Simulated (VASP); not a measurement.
# Pd (Fm-3m) in VASP: notebook

Pd is run at these levels: PBEsol; tasks: single point, relaxation of cell and atoms.

Everything below comes from runs of VASP 6.6.1. Logs are shortened: lines on timing, memory, paths and dates and some standing lists are left out, and cuts for length are marked.

## 1. The cell of the first run

It takes space group Fm-3m (No. 225, cubic). Conventional cell: a = 3.877 Å, b = 3.877 Å, c = 3.877 Å, α = 90.00°, β = 90.00°, γ = 90.00°. Pd (site symmetry m-3m) has 12 Pd at 2.74 Å within 3.6 Å.

## 2. Single point, PBEsol

File INCAR:

```
SYSTEM = Pd
PREC = Accurate
ENCUT = 500
EDIFF = 1E-6
ISMEAR = -1
SIGMA = 0.05
LREAL = .False.
LASPH = .True.
NELM = 120
ALGO = Normal
ISIF = 2
LWAVE = .False.
LCHARG = .False.
GGA = PS
NBANDS = 11
GGA_COMPAT = .False.
```

File KPOINTS:

```
Automatic mesh
0
Gamma
  14 14 14
  0 0 0
```

File POSCAR:

```
Pd
1.0
    0.0000000000      1.9382815367      1.9382815367
    1.9382815367      0.0000000000      1.9382815367
    1.9382815367      1.9382815367      0.0000000000
Pd
1
Direct
    0.0000000000      0.0000000000      0.0000000000
```

Potentials or basis: VASP PAW PBE potentials, release 64 (Pd).

Command:

```sh
$ cat potpaw_PBE.64/Pd/POTCAR > POTCAR
$ mpirun -np 1 vasp_std > vasp.out
```

OUTCAR:

```text
SYSTEM = Pd
   PREC = Accurate
   ENCUT = 500
   EDIFF = 1E-6
   ISMEAR = -1
   LREAL = .False.
   LASPH = .True.
   NELM = 120
   ISIF = 2
   GGA = PS

 ion  position               nearest neighbor table
   1  0.000  0.000  0.000-

  LATTYP: Found a face centered cubic cell.
 ALAT       =     3.8765630734

  Lattice vectors:

 A1 = (   0.0000000000,   1.9382815367,   1.9382815367)
 A2 = (   1.9382815367,   0.0000000000,   1.9382815367)
 A3 = (   1.9382815367,   1.9382815367,   0.0000000000)

Analysis of symmetry for initial positions (statically):
=====================================================================
 Subroutine PRICEL returns:
 Original cell was already a primitive cell.

 Routine SETGRP: Setting up the symmetry group for a
 face centered cubic supercell.

 Subroutine GETGRP returns: Found 48 space group operations
 (whereof 48 operations were pure point group operations)
 out of a pool of 48 trial point group operations.

The static configuration has the point symmetry O_h .

Analysis of symmetry for dynamics (positions and initial velocities):
=====================================================================
 Subroutine PRICEL returns:
 Original cell was already a primitive cell.

 Routine SETGRP: Setting up the symmetry group for a
 face centered cubic supercell.

 Subroutine GETGRP returns: Found 48 space group operations
 (whereof 48 operations were pure point group operations)
 out of a pool of 48 trial point group operations.

The dynamic configuration has the point symmetry O_h .

 Subroutine INISYM returns: Found 48 space group operations
 (whereof 48 operations are pure point group operations),
 and found     1 'primitive' translations

----------------------------------------------------------------------------------------

                                     Primitive cell

  volume of cell :      14.5640

  direct lattice vectors                    reciprocal lattice vectors
     0.000000000  1.938281537  1.938281537    -0.257960462  0.257960462  0.257960462
     1.938281537  0.000000000  1.938281537     0.257960462 -0.257960462  0.257960462
     1.938281537  1.938281537  0.000000000     0.257960462  0.257960462 -0.257960462

  length of vectors
     2.741144037  2.741144037  2.741144037     0.446800626  0.446800626  0.446800626

  position of ions in fractional coordinates (direct lattice)
     0.000000000  0.000000000  0.000000000

  ion indices of the primitive-cell ions
   primitive index   ion index
                 1           1

----------------------------------------------------------------------------------------

 KPOINTS: Automatic mesh

Automatic generation of k-mesh.
 Grid dimensions read from file:
 generate k-points for:   14   14   14

 Generating k-lattice:

  Cartesian coordinates                     Fractional coordinates (reciprocal lattice)
    -0.018425747  0.018425747  0.018425747     0.071428571  0.000000000  0.000000000
     0.018425747 -0.018425747  0.018425747     0.000000000  0.071428571  0.000000000
     0.018425747  0.018425747 -0.018425747     0.000000000  0.000000000  0.071428571

  Length of vectors
     0.031914330  0.031914330  0.031914330

  Shift w.r.t. Gamma in fractional coordinates (k-lattice)
     0.000000000  0.000000000  0.000000000

 Subroutine IBZKPT returns following result:
 ===========================================

 Found    104 irreducible k-points:

 Following reciprocal coordinates:
            Coordinates               Weight
  0.000000  0.000000  0.000000      1.000000
  0.071429  0.000000  0.000000      8.000000
  0.142857  0.000000  0.000000      8.000000
  0.214286  0.000000  0.000000      8.000000
  0.285714  0.000000  0.000000      8.000000
  0.357143  0.000000  0.000000      8.000000
[... 16 lines left out ...]
  0.214286  0.142857  0.000000     24.000000
  0.285714  0.142857  0.000000     24.000000
 [... further k-points ...]
   k-points           NKPTS =    104   k-points in BZ     NKDIM =    104   number of bands    NBANDS=     11
   number of dos      NEDOS =    301   number of ions     NIONS =      1
   total plane-waves  NPLWV =   8000
   dimension x,y,z NGX =    20 NGY =   20 NGZ =   20
   dimension x,y,z NGXF=    40 NGYF=   40 NGZF=   40
   ions per type =               1
   NGX,Y,Z   is equivalent  to a cutoff of  12.13, 12.13, 12.13 a.u.
   NGXF,Y,Z  is equivalent  to a cutoff of  24.26, 24.26, 24.26 a.u.
 SYSTEM =  Pd
   PREC   = accura    normal or accurate (medium, high low for compatibility)
   ISTART =      0    job   : 0-new  1-cont  2-samecut
   ICHARG =      2    charge: 1-file 2-atom 10-const
   ISPIN  =      1    spin polarized calculation?
   LNONCOLLINEAR =      F non collinear calculations
   LSORBIT =      F    spin-orbit coupling
   LASPH  =      T    aspherical Exc in radial PAW
   ENCUT  =  500.0 eV  36.75 Ry    6.06 a.u.   5.00  5.00  5.00*2*pi/ulx,y,z
   NELM   =    120;   NELMIN=  2; NELMDL= -5     # of ELM steps
   EDIFF  = 0.1E-05   stopping-criterion for ELM
   LREAL  =      F    real-space projection
[... 7 lines left out ...]
   TEBEG  =    0.0;   TEEND  =   0.0 temperature during run
   PSTRESS=    0.0 pullay stress
   NELECT =      10.0000    total number of electrons
   NUPDOWN=      -1.0000    fix difference up-down
   EMIN   =  10.00;   EMAX   =-10.00  energy-range for DOS
   EFERMI =   0.00;   METHOD = LEGACY
   ISMEAR =    -1;   SIGMA  =   0.05  broadening in eV -4-tet -1-fermi 0-gaus
   EFERMI_NEDOS =   21; number of points for ismear=-14 and -15
   IALGO  =     38    algorithm
   IMIX   =      4    mixing-type and parameters
     AMIX     =   0.40;   BMIX     =  1.00
     AMIX_MAG =   1.60;   BMIX_MAG =  1.00
  volume/ion in A,a.u.               =      14.56        98.28
  Fermi-wavevector in a.u.,A,eV,Ry     =   1.444269  2.729272 28.380553  2.085912
  Thomas-Fermi vector in A             =   2.562583
   LORBIT       =      0    0 simple, 1 ext, 2 COOP (PROOUT), +10 PAW based schemes
   GGA     = PS    functional components
   LHFCALC =     F    Hartree Fock is set to
   AEXX    =    0.0000 exact exchange contribution
   IVDW    =     0    specifies the selected vdW correction
   LEPSILON=     F    determine dielectric tensor
   LRPA    =     F    only Hartree local field effects (RPA)
 non-spin polarized calculation
  energy-cutoff  :      500.00
  volume of cell :       14.56
 maximum number of plane-waves:       380
   NGX =  9   NGY =  9   NGZ =  9

 number of electron      10.0000002 magnetization

 Free energy of the ion-electron system (eV)
  ---------------------------------------------------
  ext. energy  EPLUGINS =         0.00000000
  ---------------------------------------------------
  free energy    TOTEN  =        -5.96093446 eV

  energy without entropy =       -5.93798107  energy(sigma->0) =       -5.94945776

 E-fermi :   9.8356     XC(G=0): -13.4599

 val. band max:        9.8335555075   @ k =   0.4286   0.2143   0.0000
 cond. band min:       9.8502442264   @ k =   0.5000   0.1429   0.0000
 fundamental gap:      0.0166887188
 Fermi energy:         9.8355717809

 k-point     1 :       0.0000    0.0000    0.0000
  band No.  band energies     occupation
      1       2.4972      2.00000
      2       6.9216      2.00000
      3       6.9216      2.00000
      4       6.9216      2.00000
      5       8.5884      2.00000
      6       8.5884      2.00000
      7      26.9688      0.00000
      8      31.8120      0.00000
      9      31.8120      0.00000
     10      31.8120      0.00000
     11      35.8817      0.00000

 k-point     2 :       0.0714    0.0000    0.0000
  band No.  band energies     occupation
      1       2.6842      2.00000
      2       6.8544      2.00000
      3       6.9867      2.00000
      4       6.9867      2.00000
      5       8.5572      2.00000
      6       8.5572      2.00000
      7      27.1694      0.00000
      8      30.6445      0.00000
      9      32.0313      0.00000
     10      32.0313      0.00000
     11      35.9403      0.00000

 k-point     3 :       0.1429    0.0000    0.0000
  band No.  band energies     occupation
      1       3.2084      2.00000
      2       6.7113      2.00000
      3       7.1377      2.00000
      4       7.1377      2.00000
      5       8.5133      2.00000
      6       8.5133      2.00000
      7      27.4288      0.00000
      8      28.6505      0.00000
      9      32.6298      0.00000
     10      32.6298      0.00000
     11      35.9734      0.00000

 k-point     4 :       0.2143    0.0000    0.0000
  band No.  band energies     occupation
      1       3.9094      2.00000
      2       6.6983      2.00000
      3       7.2359      2.00000
      4       7.2359      2.00000
      5       8.6029      2.00000
      6       8.6029      2.00000
      7      25.6706      0.00000
      8      28.1978      0.00000
      9      33.3687      0.00000
     10      33.3687      0.00000
     11      35.6104      0.00000

 k-point     5 :       0.2857    0.0000    0.0000
  band No.  band energies     occupation
      1       4.4021      2.00000
      2       7.1762      2.00000
      3       7.1762      2.00000
      4       7.2313      2.00000
      5       8.9204      2.00000
      6       8.9204      2.00000
      7      23.0914      0.00000
      8      27.7622      0.00000
      9      33.4105      0.00000
     10      33.4105      0.00000
     11      35.8985      0.00000

 k-point     6 :       0.3571    0.0000    0.0000
  band No.  band energies     occupation
      1       4.4892      2.00000
      2       7.0377      2.00000
      3       7.0377      2.00000
      4       8.4729      2.00000
      5       9.3415      1.99990
      6       9.3415      1.99990
      7      20.4852      0.00000
      8      27.0552      0.00000
      9      32.3123      0.00000
     10      32.3123      0.00000
     11      36.5266      0.00000

 k-point     7 :       0.4286    0.0000    0.0000
  band No.  band energies     occupation
      1       4.4277      2.00000
      2       6.9214      2.00000
      3       6.9214      2.00000
      4       9.6853      1.90556
      5       9.6853      1.90556
      6       9.9488      0.18827
      7      18.2372      0.00000
      8      26.5194      0.00000
      9      31.3330      0.00000
     10      31.3330      0.00000
     11      37.0943      0.00000

 k-point     8 :       0.5000    0.0000    0.0000
  band No.  band energies     occupation
      1       4.3928      2.00000
      2       6.8777      2.00000
      3       6.8777      2.00000
      4       9.8173      1.18062
      5       9.8173      1.18061
      6      10.7297      0.00000
      7      17.2024      0.00000
      8      26.3287      0.00000
      9      30.9712      0.00000
     10      30.9712      0.00000
     11      36.8298      0.00000
[... 141 lines left out ...]
 k-point    19 :      -0.2143    0.0714    0.0000
  band No.  band energies     occupation
      1       4.2745      2.00000
      2       6.6043      2.00000
      3       7.2603      2.00000
      4       7.3339      2.00000
      5       8.3788      2.00000
      6       9.0895      2.00000
      7      24.9399      0.00000
      8      28.0056      0.00000
      9      31.8034      0.00000
     10      34.0500      0.00000
     11      35.1026      0.00000

 k-point    20 :      -0.1429    0.0714    0.0000
  band No.  band energies     occupation
      1       3.5898      2.00000
      2       6.5622      2.00000
      3       7.2574      2.00000
      4       7.2581      2.00000
      5       8.2820      2.00000
      6       8.7573      2.00000
      7      27.2427      0.00000
      8      28.1749      0.00000
      9      31.6156      0.00000
     10      33.8587      0.00000
     11      35.1226      0.00000

 k-point    21 :      -0.0714    0.0714    0.0000
  band No.  band energies     occupation
      1       2.9859      2.00000
      2       6.7276      2.00000
      3       7.0780      2.00000
      4       7.1209      2.00000
      5       8.4106      2.00000
      6       8.6280      2.00000
      7      27.4468      0.00000
      8      29.5983      0.00000
      9      31.5446      0.00000
     10      32.7814      0.00000
     11      36.5569      0.00000

 k-point    22 :       0.1429    0.1429    0.0000
  band No.  band energies     occupation
      1       3.4471      2.00000
      2       6.4092      2.00000
      3       7.3731      2.00000
      4       7.3731      2.00000
      5       8.0901      2.00000
      6       8.8000      2.00000
      7      28.0156      0.00000
      8      29.7103      0.00000
      9      30.8630      0.00000
     10      30.8630      0.00000
     11      35.9099      0.00000

 k-point    23 :       0.2143    0.1429    0.0000
  band No.  band energies     occupation
      1       4.0025      2.00000
      2       6.1930      2.00000
      3       7.4754      2.00000
      4       7.5818      2.00000
      5       8.1042      2.00000
      6       8.9240      2.00000
      7      27.7034      0.00000
      8      28.6554      0.00000
      9      30.2621      0.00000
     10      31.1696      0.00000
     11      35.7564      0.00000

 k-point    24 :       0.2857    0.1429    0.0000
  band No.  band energies     occupation
      1       4.6278      2.00000
      2       6.1295      2.00000
      3       7.2341      2.00000
      4       7.6647      2.00000
      5       8.7212      2.00000
      6       9.1701      2.00000
      7      25.2473      0.00000
      8      28.4689      0.00000
      9      29.7209      0.00000
     10      31.5781      0.00000
     11      35.6645      0.00000

 [... further k-points ...]

------------------------ aborting loop because EDIFF is reached ----------------------------------------

  FORCE on cell =-STRESS in cart. coord.  units (eV):
  Direction    XX          YY          ZZ          XY          YZ          ZX
  --------------------------------------------------------------------------------------
  -------------------------------------------------------------------------------------
  Total       -0.0200922     -0.0200922     -0.0200922     -0.0000000      0.0000000     -0.0000000
  in kB       -2.2103345     -2.2103345     -2.2103345     -0.0000000      0.0000000     -0.0000000
  external PRESSURE =      -2.2103345 kB  Pullay stress =       0.0000000 kB

 VOLUME and BASIS-vectors are now :
 -----------------------------------------------------------------------------
  energy-cutoff  :      500.00
  volume of cell :       14.56
      direct lattice vectors                 reciprocal lattice vectors
     0.000000000  1.938281537  1.938281537    -0.257960462  0.257960462  0.257960462
     1.938281537  0.000000000  1.938281537     0.257960462 -0.257960462  0.257960462
     1.938281537  1.938281537  0.000000000     0.257960462  0.257960462 -0.257960462

 POSITION                                       TOTAL-FORCE (eV/Angst)
 -----------------------------------------------------------------------------------
      0.00000      0.00000      0.00000         0.000000      0.000000      0.000000
 -----------------------------------------------------------------------------------
    total drift:                                0.000000      0.000000     -0.000000

  FREE ENERGIE OF THE ION-ELECTRON SYSTEM (eV)
  ---------------------------------------------------
  free  energy   TOTEN  =        -5.9609344554 eV

  energy  without entropy=       -5.9379810710  energy(sigma->0) =       -5.94945776
```

Run time: 12 s. Hardware: 1 thread of Intel Xeon 8481C, shared host; peak memory 0.13 GiB.

What came out:

```
Free energy            : -5.9609 eV
Pressure               : -0.2 GPa
Band gap on the k mesh : zero (bands 5 and 6 overlap by 1.63 eV)
```

Levels at points of the mesh, in eV from the Fermi level:
| k point | band 1 | band 2 | band 3 | band 4 | band 5 | band 6 | band 7 | band 8 | band 9 | band 10 |
| --- | --- | --- | --- | --- | --- | --- | --- | --- | --- | --- |
| (0.00, 0.00, 0.00) | -7.34 | -2.91 | -2.91 | -2.91 | -1.25 | -1.25 | 17.13 | 21.98 | 21.98 | 21.98 |
| (0.50, 0.00, 0.00) | -5.44 | -2.96 | -2.96 | -0.02 | -0.02 | 0.89 | 7.37 | 16.49 | 21.14 | 21.14 |
| (0.50, 0.50, 0.00) | -5.53 | -5.24 | -0.04 | 0.30 | 0.30 | 3.25 | 10.85 | 13.18 | 13.18 | 21.67 |

Caveat: the PAW data sets were made with another functional, which shifts forces and pressure a little.

## 3. Relaxation of cell and atoms, PBEsol

This run uses another cell than the first one, of 14.75 Å³/atom.

File INCAR:

```
SYSTEM = Pd
  PREC = Accurate
  ENCUT = 500
  EDIFF = 1E-7
  ISMEAR = -1
  SIGMA = 0.05
  LREAL = .False.
  LASPH = .True.
  NELM = 120
  ALGO = Normal
  ISIF = 3
  LWAVE = .False.
  LCHARG = .False.
  GGA = PS
  IBRION = 2
  NSW = 80
  EDIFFG = -0.01
  GGA_COMPAT = .False.
  NELMIN = 4
```

File KPOINTS:

```
regular mesh
0
Gamma
  14 14 14
  0 0 0
```

File POSCAR:

```
Pd
1.0
    0.0000000000      1.9465000000      1.9465000000
    1.9465000000      0.0000000000      1.9465000000
    1.9465000000      1.9465000000      0.0000000000
Pd
1
Direct
    0.0000000000      0.0000000000      0.0000000000
```

Potentials or basis: VASP PAW PBE potentials, release 64 (Pd).

Command:

```sh
$ cat potpaw_PBE.64/Pd/POTCAR > POTCAR
$ mpirun -np 1 vasp_std > vasp.out
```

Wall time 21 s (1 thread of Intel Xeon 8481C, shared host); peak memory 0.14 GiB.

Results (log left out):

```yaml
Free_energy: -5.9610 eV
Relaxed_volume: 14.55 Å³/atom
Relaxed_cell: a = 2.740 Å, b = 2.740 Å, c = 2.740 Å, α = 60.00°, β = 60.00°, γ = 60.00°
Space_group_after_relaxing_to_0.1_Å: Fm-3m (No. 225)
Energy_gained_by_relaxing: 1.8 meV/atom
Ionic_steps: 3
Pressure_after_relaxing: 0.0 GPa
Band_gap_on_the_k_mesh: zero (bands 5 and 6 overlap by 1.63 eV)
```

The path:
| step | energy change (eV) | largest force (eV/Å) | pressure (GPa) | volume (Å³) |
| --- | --- | --- | --- | --- |
| 1 | 0.0000 | 0.0000 | -2.71 | 14.75 |
| 2 | 0.0029 | 0.0000 | 4.79 | 14.22 |
| 3 | -0.0018 | 0.0000 | -0.01 | 14.55 |

Final structure:
```
Pd
1.0
     0.00000    1.93747    1.93747
     1.93747    0.00000    1.93747
     1.93747    1.93747    0.00000
Pd
1
Direct
  0.00000 0.00000 0.00000
```

Levels at points of the mesh, in eV from the Fermi level:
```
           k point  band 1  band 2  band 3  band 4  band 5  band 6  band 7  band 8  band 9
(0.00, 0.00, 0.00)   -7.35   -2.92   -2.92   -2.92   -1.25   -1.25   17.13   21.98   21.98
(0.50, 0.00, 0.00)   -5.45   -2.96   -2.96   -0.02   -0.02    0.89    7.38   16.49   21.15
(0.50, 0.50, 0.00)   -5.54   -5.25   -0.04    0.30    0.30    3.25   10.86   13.19   13.19
```

Caveat: the PAW data sets were made with another functional, which shifts forces and pressure a little.
